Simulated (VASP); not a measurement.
# SnO: single point with HSE06

SnO:

```
Sn O
1.0
     3.79265    0.00000    0.00000
     0.00000    4.01224    0.00000
     0.00000    0.00000    4.75821
Sn O
2 2
Cartesian
  1.8963 0.0000 1.1118
  0.0000 2.0061 3.6465
  0.0000 0.0000 -0.0453
  1.8963 2.0061 0.0453
```

This cell differs from its parent crystal: uniaxial y strain +5.8%.

| Quantity | Value |
| --- | --- |
| Program | VASP 6.6.1 |
| Task | single point |
| Functional | HSE06 |
| Potentials or basis | VASP PAW PBE potentials, release 64 (Sn_d, O) |
| Cutoff | 520 eV |
| k mesh | 4 × 4 × 4 |
| Occupations | gaussian, width 0.01 eV |
| Spin | no spin polarisation |

```
Pressure               : -2.5 GPa
Largest force          : 0.033 eV/Å
Band gap on the k mesh : 0.95 eV (least direct gap 2.68 eV)
```

Forces on the atoms (eV/Å):
```
Sn   0.000  0.000 -0.033
Sn   0.000  0.000  0.033
O    0.000  0.000  0.011
O    0.000  0.000 -0.011
```

Stress tensor (GPa, compression positive):
```
-3.73  0.00  0.00
 0.00 -4.47  0.00
 0.00  0.00  0.73
```

Levels at points of the mesh, in eV from the valence-band top:
```csv
k point,band 16,band 17,band 18,band 19,band 20,band 21,band 22,band 23,band 24,band 25
"(0.00, 0.00, 0.00)",-6.72,-3.95,-3.85,-3.74,0.00,2.82,5.27,5.33,6.10,6.67
"(0.50, 0.00, 0.00)",-5.55,-5.47,-5.47,-2.50,-2.50,4.01,4.01,6.74,6.74,7.18
"(0.00, 0.50, 0.00)",-5.40,-5.33,-5.33,-2.70,-2.70,4.37,4.37,6.69,6.69,7.19
"(0.50, 0.50, 0.00)",-5.53,-3.10,-3.10,-1.73,-1.73,0.95,0.95,5.66,5.66,8.68
"(0.00, 0.00, 0.50)",-4.11,-3.85,-3.75,-2.91,-2.09,2.28,3.46,4.16,4.30,9.26
"(0.50, 0.00, 0.50)",-6.08,-5.51,-5.51,-1.70,-1.70,3.62,3.62,6.17,6.17,7.72
"(0.00, 0.50, 0.50)",-5.79,-5.35,-5.35,-1.70,-1.70,3.43,3.43,6.61,6.61,7.69
"(0.50, 0.50, 0.50)",-5.98,-3.12,-3.12,-2.62,-2.62,3.36,3.36,5.15,5.15,6.61
```

It took 22 min on 4 MPI ranks on Intel(R) Xeon(R) Platinum 8375C CPU @ 2.90GHz (Ice Lake) (shared host), peak memory 0.33 GiB a rank.

Caveat: the cell differs from its parent crystal (uniaxial y strain +5.8%); the stress differs along the axes, from -4 to 1 GPa; the PAW data sets were made with another functional, which shifts forces and pressure a little; spin-orbit coupling is left out, which moves the levels of the heavy elements. A k mesh can miss the band edges.
